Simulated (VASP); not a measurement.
Input of a VASP 6.6.1 run:

File POSCAR:

```
SiO2
1.0
    4.9149661767      0.0000000000      0.0000000000
   -2.4574830884      4.2564855678      0.0000000000
    0.0000000000      0.0000000000      5.4313011400
Si O
3 6
Direct
    0.4689114100      0.0000000000      0.3333333333
    0.0000000000      0.4689114100      0.6666666667
    0.5310885900      0.5310885900      0.0000000000
    0.8558288200      0.5866057100      0.8817756867
    0.7307768900      0.1441711800      0.5484423533
    0.4133942900      0.2692231100      0.2151090200
    0.1441711800      0.7307768900      0.4515576467
    0.5866057100      0.8558288200      0.1182243133
    0.2692231100      0.4133942900      0.7848909800
```

File INCAR.step1:

```
SYSTEM = SiO2
PREC = Accurate
ENCUT = 500
EDIFF = 1E-8
ISMEAR = 0
SIGMA = 0.01
LREAL = .False.
LASPH = .True.
NELM = 60
ALGO = Normal
LWAVE = .True.
LCHARG = .False.
GGA = PE
```

Contents of INCAR.step2:

```
SYSTEM = SiO2
PREC = Accurate
ENCUT = 500
EDIFF = 1E-8
ISMEAR = 0
SIGMA = 0.01
LREAL = .False.
LASPH = .True.
NELM = 1
ALGO = Exact
LWAVE = .True.
LCHARG = .False.
GGA = PE
NBANDS = 244
LOPTICS = .True.
ISTART = 1
```

Contents of INCAR.step3:

```
SYSTEM = SiO2
PREC = Accurate
ENCUT = 500
EDIFF = 1E-8
ISMEAR = 0
SIGMA = 0.01
LREAL = .False.
LASPH = .True.
ALGO = EVGW0
LWAVE = .False.
LCHARG = .False.
GGA = PE
NELMGW = 1
NBANDS = 244
ENCUTGW = 90.0
NOMEGA = 96
PRECFOCK = Fast
ISTART = 1
NBANDSGW = 32
OMEGAMAX = 20
```

Contents of KPOINTS:

```
Automatic mesh
0
Gamma
  6 6 2
  0 0 0
```

Potentials or basis: VASP PAW PBE potentials, release 64 (Si_GW, O_GW).

Command:

```sh
$ cat potpaw_PBE.64/Si_GW/POTCAR potpaw_PBE.64/O_GW/POTCAR > POTCAR
$ cp INCAR.step1 INCAR
$ mpirun -np 1 vasp_std > vasp.out
$ cp INCAR.step2 INCAR
$ mpirun -np 1 vasp_std > vasp.out
$ cp INCAR.step3 INCAR
$ mpirun -np 1 vasp_std > vasp.out
```

Q: Estimate the quasiparticle gap.

A: 8.67 eV.

Q: Estimate the least direct quasiparticle gap.

A: 9.05 eV.

Q: What does it give for the band gap of the starting levels on the mesh?

A: 5.95 eV.

Q: Estimate the least direct gap of the starting levels on the mesh.

A: 6.26 eV.

Caveat: the k points lie up to 0.58 Å⁻¹ apart; bands, screening cutoff and mesh are small and nothing is extrapolated, so the quasiparticle values aren't converged.

The VASP run behind this (9 atoms in its input) needed 28 min (wall time) on one MPI rank of Intel Xeon 6975P-C (Granite Rapids). The host was shared, so the time is rough.
